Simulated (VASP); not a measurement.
A run of VASP 6.6.1:

Contents of INCAR:

```
ALGO = Normal
EDIFF = 1E-6
ENCUT = 1010
GGA_COMPAT = F
ISIF = 2
ISMEAR = -1
LASPH = T
LCHARG = F
LREAL = Auto
LWAVE = F
NBANDS = 154
NELM = 120
PREC = Accurate
SIGMA = 0.05
```

File KPOINTS:

```
k-points
0
Gamma
  1 1 1
```

File POSCAR:

```
CF4
1.0
    8.9958830000      0.0000000000      0.0000000000
    0.0000000000      8.9958830000      0.0000000000
    0.0000000000      0.0000000000      8.9958830000
C F
8 32
Direct
    0.3527969681      0.1338140565      0.5282395401
    0.3459322643      0.5224574510      0.8963032184
    0.8776757574      0.5360615254      0.9059747450
   -0.0023132872      0.7596505531      0.3887377238
    0.6726022552      0.3418190055      0.2558379177
    0.5413897906      0.8185747510      0.2656007881
    0.1702027449      0.0943329746      0.9405173358
    0.7107391528      0.9646065582      0.7474692065
    0.4472980898      0.1988966143      0.6196571684
    0.3385833750     -0.0072116471      0.5645042897
    0.2226960055      0.2004177641      0.5375146070
    0.4034114034      0.1440457428      0.3907067012
    0.2396849605      0.6096774069      0.9473893928
    0.4194401614      0.4639901048      1.0087626828
    0.2861967683      0.4152590014      0.8153708194
    0.4376049979      0.6009160448      0.8130176805
    0.9223503795      0.6603054044      0.9699589485
    0.9537155404      0.4231178020      0.9613272383
    0.7341609080      0.5157756435      0.9316607402
    0.9001410062      0.5443938308      0.7610137948
    0.1106100601      0.8289022101      0.4516301573
    0.0474438334      0.6709256976      0.2832715119
   -0.0735436851      0.6807208922      0.4895988290
   -0.0936360100      0.8584807046      0.3304431301
    0.5472324973      0.4060517479      0.2960877474
    0.7124872655      0.2440846980      0.3575303906
    0.6541972776      0.2740381607      0.1274312513
    0.7774212339      0.4439900695      0.2428203202
    0.5512892119      0.7033792476      0.1742782495
    0.6045650664      0.7853829119      0.3937916301
    0.6096438418      0.9340627976      0.2061305387
    0.3994720593      0.8505503676      0.2879239301
    0.2449355248      0.1867067418      1.0267204910
    0.0915916691      0.0027416023      1.0237388105
    0.0802050421      0.1699024412      0.8530979141
    0.2645691098      0.0171822696      0.8584222325
    0.7503862166      1.0564470517      0.8545162002
    0.5692341347      0.9292418775      0.7631342610
    0.7310776406      1.0291207986      0.6170077407
    0.7928227682      0.8430145242      0.7546539250
```

Potentials or basis: VASP PAW LDA potentials, release 64 (C_h, F_h).

Run with:

```sh
$ cat potpaw_LDA.64/C_h/POTCAR potpaw_LDA.64/F_h/POTCAR > POTCAR
$ mpirun -np 1 vasp_gam > vasp.out
```

Hardware: 1 thread of AMD EPYC 7R13 Processor (Zen 3), on a shared host.

Question: How long does it take, and how much memory?

Answer: It took 5.6 min on 1 thread of AMD EPYC 7R13 Processor (Zen 3), with other jobs on the host, peak memory 0.95 GiB. Counts: scf iterations 15, k points 1.
